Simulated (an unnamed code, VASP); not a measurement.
Ca in VASP and in the unnamed code

```xyz
1
Lattice="0.0000 2.6715 2.6715 2.6715 0.0000 2.6715 2.6715 2.6715 0.0000" Properties=species:S:1:pos:R:3 pbc="T T T"
Ca    0.0000    0.0000    0.0000
```

Alike in both runs: task single point; functional LDA; k mesh 17 × 17 × 17; occupations fermi-dirac, width 0.1 eV; no spin polarisation.

|  | VASP | unnamed code |
| --- | --- | --- |
| version | VASP 6.6.1 | unnamed code |
| potentials or method | VASP PAW LDA potentials, release 64 (Ca_sv), cutoff 520 eV | plane waves (420 eV) with PAW, scalar-relativistic |
| valence electrons in the cell | 10 | 10 |

|  | VASP | unnamed code | unnamed code less VASP |
| --- | --- | --- | --- |
| pressure (GPa) | 0.0 | 0.0 | -0.01 |

LDA's correlation is that of Perdew and Zunger in VASP and of Perdew and Wang (1992) in the unnamed code.

Cost of the runs:

- unnamed code: 0.98 s of wall time on 2 threads of an Intel Xeon 6975P-C (Granite Rapids), started by `dft run input.yaml --threads 2 --pin off --max-ram 5120MiB --backend cpu --events-out ev --progress --plain --runs-dir out`.

Each time is that of a single run on a shared host, so it is rough. A time includes anything else that the run computed. The unnamed code was a development build.
